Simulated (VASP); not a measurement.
# GaAs2 (P6/mmm) in VASP: a series of runs, part 2 of 2

VASP 6.6.1.

## Step 4: Single point, PBE

This run uses another cell than the first one, of 22.40 Å³/atom.

Input file INCAR:

```
PREC = Accurate ; ENCUT = 500
EDIFF = 1E-6 ; ISMEAR = 0
SIGMA = 0.2 ; LREAL = False
LASPH = True ; NELM = 120
ALGO = Normal ; ISIF = 2
LWAVE = False ; LCHARG = False
GGA = PE ; NBANDS = 18
GGA_COMPAT = False
```

Input file KPOINTS:

```
regular mesh
0
Gamma
  5 5 5
```

Input file POSCAR:

```
GaAs2
1.0
    4.5137687230     -0.0000000028      0.0000000000
   -2.2568843591      3.9090383824      0.0000000000
    0.0000000000      0.0000000000      3.8088179555
Ga As
1 2
Direct
    0.0000000000      0.0000000000      0.5000000000
    0.3333333333      0.6666666667      0.0000000000
    0.6666666667      0.3333333333      0.0000000000
```

Potentials or basis: VASP PAW PBE potentials, release 64 (Ga_d, As).

Launch:

```bash
> cat potpaw_PBE.64/Ga_d/POTCAR potpaw_PBE.64/As/POTCAR > POTCAR
> mpirun -np 1 vasp_std > vasp.out
```

OUTCAR:

```text
PREC = Accurate
   ENCUT = 500
   EDIFF = 1E-6
   ISMEAR = 0
   LREAL = False
   LASPH = True
   NELM = 120
   ISIF = 2
   GGA = PE

 ion  position               nearest neighbor table
   1  0.000  0.000  0.500-
   2  0.333  0.667  0.000-   3 2.61   3 2.61   3 2.61
   3  0.667  0.333  0.000-   2 2.61   2 2.61   2 2.61

  LATTYP: Found a hexagonal cell.
 ALAT       =     4.5137687230
 C/A-ratio  =     0.8438221338

  Lattice vectors:

 A1 = (   4.5137687230,  -0.0000000028,   0.0000000000)
 A2 = (  -2.2568843591,   3.9090383824,   0.0000000000)
 A3 = (   0.0000000000,   0.0000000000,   3.8088179555)

Analysis of symmetry for initial positions (statically):
=====================================================================
 Subroutine PRICEL returns:
 Original cell was already a primitive cell.

 Routine SETGRP: Setting up the symmetry group for a
 hexagonal supercell.

 Subroutine GETGRP returns: Found 24 space group operations
 (whereof 24 operations were pure point group operations)
 out of a pool of 24 trial point group operations.

The static configuration has the point symmetry D_6h.

Analysis of symmetry for dynamics (positions and initial velocities):
=====================================================================
 Subroutine PRICEL returns:
 Original cell was already a primitive cell.

 Routine SETGRP: Setting up the symmetry group for a
 hexagonal supercell.

 Subroutine GETGRP returns: Found 24 space group operations
 (whereof 24 operations were pure point group operations)
 out of a pool of 24 trial point group operations.

The dynamic configuration has the point symmetry D_6h.

 Subroutine INISYM returns: Found 24 space group operations
 (whereof 24 operations are pure point group operations),
 and found     1 'primitive' translations

----------------------------------------------------------------------------------------

                                     Primitive cell

  volume of cell :      67.2047

  direct lattice vectors                    reciprocal lattice vectors
     4.513768723 -0.000000003  0.000000000     0.221544359  0.127908695  0.000000000
    -2.256884359  3.909038382  0.000000000     0.000000000  0.255817391  0.000000000
     0.000000000  0.000000000  3.808817955     0.000000000  0.000000000  0.262548647

  length of vectors
     4.513768723  4.513768723  3.808817955     0.255817391  0.255817391  0.262548647

  position of ions in fractional coordinates (direct lattice)
     0.000000000  0.000000000  0.500000000
     0.333333333  0.666666667  0.000000000
     0.666666667  0.333333333  0.000000000

  ion indices of the primitive-cell ions
   primitive index   ion index
                 1           1
                 2           2
                 3           3

----------------------------------------------------------------------------------------

 KPOINTS: regular mesh

Automatic generation of k-mesh.
 Grid dimensions read from file:
 generate k-points for:    5    5    5

 Generating k-lattice:

  Cartesian coordinates                     Fractional coordinates (reciprocal lattice)
     0.044308872  0.025581739  0.000000000     0.200000000 -0.000000000  0.000000000
     0.000000000  0.051163478  0.000000000     0.000000000  0.200000000  0.000000000
     0.000000000  0.000000000  0.052509729     0.000000000  0.000000000  0.200000000

  Length of vectors
     0.051163478  0.051163478  0.052509729

  Shift w.r.t. Gamma in fractional coordinates (k-lattice)
     0.000000000  0.000000000  0.000000000

 Subroutine IBZKPT returns following result:
 ===========================================

 Found     15 irreducible k-points:

 Following reciprocal coordinates:
            Coordinates               Weight
  0.000000  0.000000  0.000000      1.000000
  0.200000  0.000000  0.000000      6.000000
  0.400000 -0.000000  0.000000      6.000000
  0.200000  0.200000  0.000000      6.000000
  0.400000  0.200000  0.000000      6.000000
  0.000000  0.000000  0.200000      2.000000
  0.200000  0.000000  0.200000     12.000000
  0.400000 -0.000000  0.200000     12.000000
  0.200000  0.200000  0.200000     12.000000
  0.400000  0.200000  0.200000     12.000000
  0.000000  0.000000  0.400000      2.000000
  0.200000  0.000000  0.400000     12.000000
  0.400000 -0.000000  0.400000     12.000000
  0.200000  0.200000  0.400000     12.000000
  0.400000  0.200000  0.400000     12.000000
   k-points           NKPTS =     15   k-points in BZ     NKDIM =     15   number of bands    NBANDS=     18
   number of dos      NEDOS =    301   number of ions     NIONS =      3
   total plane-waves  NPLWV =  36288
   dimension x,y,z NGX =    36 NGY =   36 NGZ =   28
   dimension x,y,z NGXF=    72 NGYF=   72 NGZF=   56
   ions per type =               1   2
   NGX,Y,Z   is equivalent  to a cutoff of  13.26, 13.26, 12.22 a.u.
   NGXF,Y,Z  is equivalent  to a cutoff of  26.52, 26.52, 24.44 a.u.
 SYSTEM =  unknown system
   PREC   = accura    normal or accurate (medium, high low for compatibility)
   ISTART =      0    job   : 0-new  1-cont  2-samecut
   ICHARG =      2    charge: 1-file 2-atom 10-const
   ISPIN  =      1    spin polarized calculation?
   LNONCOLLINEAR =      F non collinear calculations
   LSORBIT =      F    spin-orbit coupling
   LASPH  =      T    aspherical Exc in radial PAW
   ENCUT  =  500.0 eV  36.75 Ry    6.06 a.u.   8.23  8.23  6.94*2*pi/ulx,y,z
   NELM   =    120;   NELMIN=  2; NELMDL= -5     # of ELM steps
   EDIFF  = 0.1E-05   stopping-criterion for ELM
   LREAL  =      F    real-space projection
[... 7 lines left out ...]
   TEBEG  =    0.0;   TEEND  =   0.0 temperature during run
   PSTRESS=    0.0 pullay stress
   NELECT =      23.0000    total number of electrons
   NUPDOWN=      -1.0000    fix difference up-down
   EMIN   =  10.00;   EMAX   =-10.00  energy-range for DOS
   EFERMI =   0.00;   METHOD = LEGACY
   ISMEAR =     0;   SIGMA  =   0.20  broadening in eV -4-tet -1-fermi 0-gaus
   EFERMI_NEDOS =   21; number of points for ismear=-14 and -15
   IALGO  =     38    algorithm
   IMIX   =      4    mixing-type and parameters
     AMIX     =   0.40;   BMIX     =  1.00
     AMIX_MAG =   1.60;   BMIX_MAG =  1.00
  volume/ion in A,a.u.               =      22.40       151.17
  Fermi-wavevector in a.u.,A,eV,Ry     =   1.145120  2.163963 17.841314  1.311300
  Thomas-Fermi vector in A             =   2.281809
   LORBIT       =      0    0 simple, 1 ext, 2 COOP (PROOUT), +10 PAW based schemes
   GGA     = PE    functional components
   LHFCALC =     F    Hartree Fock is set to
   AEXX    =    0.0000 exact exchange contribution
   IVDW    =     0    specifies the selected vdW correction
   LEPSILON=     F    determine dielectric tensor
   LRPA    =     F    only Hartree local field effects (RPA)
 non-spin polarized calculation
 Gauss-broadening in eV      SIGMA  =   0.20
  energy-cutoff  :      500.00
  volume of cell :       67.20
 maximum number of plane-waves:      1718
 NGX is ok and might be reduce to    36
   NGX = 17   NGY = 17   NGZ = 13

 number of electron      23.0000013 magnetization

 Free energy of the ion-electron system (eV)
  ---------------------------------------------------
  ext. energy  EPLUGINS =         0.00000000
  ---------------------------------------------------
  free energy    TOTEN  =       -11.37754997 eV

  energy without entropy =      -11.33613316  energy(sigma->0) =      -11.35684157

 E-fermi :   4.5453     XC(G=0):  -9.9790

 val. band max:        4.5071986866   @ k =   0.0000   0.0000   0.4000
 cond. band min:       4.5876684260   @ k =   0.2000   0.2000   0.2000
 fundamental gap:      0.0804697394
 Fermi energy:         4.5453041154

 k-point     1 :       0.0000    0.0000    0.0000
  band No.  band energies     occupation
      1     -10.2087      2.00000
      2     -10.1966      2.00000
      3     -10.1966      2.00000
      4     -10.1902      2.00000
      5     -10.1902      2.00000
      6      -9.1282      2.00000
[... 10 lines left out ...]
     17      11.8826      0.00000
     18      11.8826      0.00000
[... 274 lines left out ...]
 k-point    15 :       0.4000    0.2000    0.4000
  band No.  band energies     occupation
      1     -10.2314      2.00000
      2     -10.2144      2.00000
      3     -10.1935      2.00000
      4     -10.1877      2.00000
      5     -10.1746      2.00000
      6      -6.7937      2.00000
[... 10 lines left out ...]
     17      10.6030      0.00000
     18      13.4426      0.00000

------------------------ aborting loop because EDIFF is reached ----------------------------------------

  FORCE on cell =-STRESS in cart. coord.  units (eV):
  Direction    XX          YY          ZZ          XY          YZ          ZX
  --------------------------------------------------------------------------------------
  -------------------------------------------------------------------------------------
  Total        0.2684659      0.2684659     -0.1405596     -0.0000000      0.0000000      0.0000000
  in kB        6.4002981      6.4002981     -3.3509789     -0.0000000      0.0000000      0.0000000
  external PRESSURE =       3.1498725 kB  Pullay stress =       0.0000000 kB

 VOLUME and BASIS-vectors are now :
 -----------------------------------------------------------------------------
  energy-cutoff  :      500.00
  volume of cell :       67.20
      direct lattice vectors                 reciprocal lattice vectors
     4.513768723 -0.000000003  0.000000000     0.221544359  0.127908695  0.000000000
    -2.256884359  3.909038382  0.000000000     0.000000000  0.255817391  0.000000000
     0.000000000  0.000000000  3.808817955     0.000000000  0.000000000  0.262548647

 POSITION                                       TOTAL-FORCE (eV/Angst)
 -----------------------------------------------------------------------------------
      0.00000      0.00000      1.90441         0.000000      0.000000     -0.000000
      0.00000      2.60603      0.00000         0.000000     -0.000000     -0.000000
      2.25688      1.30301      0.00000        -0.000000      0.000000      0.000000
 -----------------------------------------------------------------------------------
    total drift:                                0.000000      0.000000      0.000000

  FREE ENERGIE OF THE ION-ELECTRON SYSTEM (eV)
  ---------------------------------------------------
  free  energy   TOTEN  =       -11.3775499743 eV

  energy  without entropy=      -11.3361331624  energy(sigma->0) =      -11.35684157
```

OSZICAR:

```text
N       E                     dE             d eps       ncg     rms          rms(c)
DAV:   1     0.123456883105E+03    0.12346E+03   -0.10126E+04   544   0.148E+03
DAV:   2     0.559573818909E+00   -0.12290E+03   -0.11879E+03   598   0.318E+02
DAV:   3    -0.111289407377E+02   -0.11689E+02   -0.11419E+02   698   0.837E+01
DAV:   4    -0.114362319734E+02   -0.30729E+00   -0.30646E+00   616   0.125E+01
DAV:   5    -0.114406898287E+02   -0.44579E-02   -0.44568E-02   672   0.156E+00    0.298E+00
DAV:   6    -0.113854439931E+02    0.55246E-01   -0.10143E-01   648   0.347E+00    0.177E+00
DAV:   7    -0.113778827924E+02    0.75612E-02   -0.34149E-02   672   0.961E-01    0.474E-01
DAV:   8    -0.113775453349E+02    0.33746E-03   -0.44622E-03   646   0.727E-01    0.547E-02
DAV:   9    -0.113775466216E+02   -0.12867E-05   -0.39311E-04   634   0.241E-01    0.313E-02
DAV:  10    -0.113775482988E+02   -0.16772E-05   -0.27260E-05   586   0.464E-02    0.819E-03
DAV:  11    -0.113775499857E+02   -0.16869E-05   -0.40790E-06   580   0.215E-02    0.209E-03
DAV:  12    -0.113775499743E+02    0.11465E-07   -0.52854E-07   306   0.785E-03
   1 F= -.11377550E+02 E0= -.11356842E+02  d E =-.414168E-01
```

Wall time 19 s (1 thread of Intel Xeon 8259CL, shared host); peak memory 0.18 GiB.

Results:

```yaml
Free_energy: -11.3775 eV
Pressure: 0.3 GPa
Band_gap_on_the_k_mesh: zero (an odd number of electrons rules out a gap without spin polarisation)
```

Stress tensor (GPa, compression positive):
```
 0.64  0.00  0.00
 0.00  0.64  0.00
 0.00  0.00 -0.34
```

Levels at points of the mesh, in eV from the Fermi level:
```
           k point  band 9  band 10  band 11  band 12  band 13  band 14
(0.00, 0.00, 0.00)   -3.62    -3.62    -2.20    -0.92    -0.92     3.14
```

Caveat: an odd number of electrons without spin polarisation forces a metal; a magnetic or distorted state may lie lower.

## Step 5: Overview

| cell | k mesh | gap on the mesh (eV) | pressure (GPa) |
| --- | --- | --- | --- |
| a = 2.943, b = 2.943, c = 7.994 Å, angles 90.0, 90.0, 120.0°, 3 atoms, atomic positions A | 6 × 6 × 3 | none | 0.2 |
| a = 4.538, b = 4.538, c = 3.796 Å, angles 90.0, 90.0, 120.0°, 3 atoms, atomic positions B | 5 × 5 × 5 | none | -0.3 |
| a = 4.514, b = 4.514, c = 3.809 Å, angles 90.0, 90.0, 120.0°, 3 atoms, atomic positions B | 5 × 5 × 5 | none | 0.3 |

Alike in all rows: task single point; level PBE; potentials or basis VASP PAW PBE potentials, release 64 (Ga_d, As); no spin polarisation; cutoff (eV) 500; smearing gaussian 0.2 eV.

Caveats: some runs use coarse meshes; an odd number of electrons without spin polarisation forces a metal; a magnetic or distorted state may lie lower.

Total energies depend on the potentials used, so only differences within one code and one set of settings carry meaning.

The gap in the log of VASP goes by the Fermi energy; the results here count the filled bands.